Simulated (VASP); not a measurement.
Here is a VASP 6.6.1 calculation.

The input INCAR:

```
SYSTEM = BeTe
  ALGO = Normal
  EDIFF = 1E-7
  EDIFFG = -0.002
  ENCUT = 520
  GGA = PE
  GGA_COMPAT = .FALSE.
  IBRION = 2
  ISIF = 2
  ISMEAR = 0
  LASPH = .TRUE.
  LCHARG = .FALSE.
  LREAL = .FALSE.
  LWAVE = .FALSE.
  NELM = 120
  NELMIN = 4
  NSW = 60
  PREC = Accurate
  SIGMA = 0.02
```

The input KPOINTS:

```
k-points
0
G
  8 8 8
  0 0 0
```

File POSCAR:

```
BeTe
1.0
   -0.0149118508      2.8187943006      2.8412562388
    2.8187943006     -0.0149118508      2.8412562388
    2.8038824498      2.8038824498      0.0000000000
Be Te
1 1
Direct
   -0.0006404509     -0.0006404509      0.0006404509
    0.2506404509      0.2506404509      0.2493595491
```

Potentials or basis: VASP PAW PBE potentials, release 64 (Be, Te).

The run is started by

```sh
$ cat potpaw_PBE.64/Be/POTCAR potpaw_PBE.64/Te/POTCAR > POTCAR
$ mpirun -np 1 vasp_std > vasp.out
```

(1) Estimate the band gap on the k mesh.

## Answers

(1) 1.93 eV (least direct gap 3.51 eV).

Caveat: the cell differs from its parent crystal (strained cell); spin-orbit coupling is left out, which moves the levels of the heavy elements.

The PBE relaxation behind this (2 atoms in its input) needed 20 s (wall time) on one MPI rank of virtual AMD Turin. The host was shared, so the time is rough.
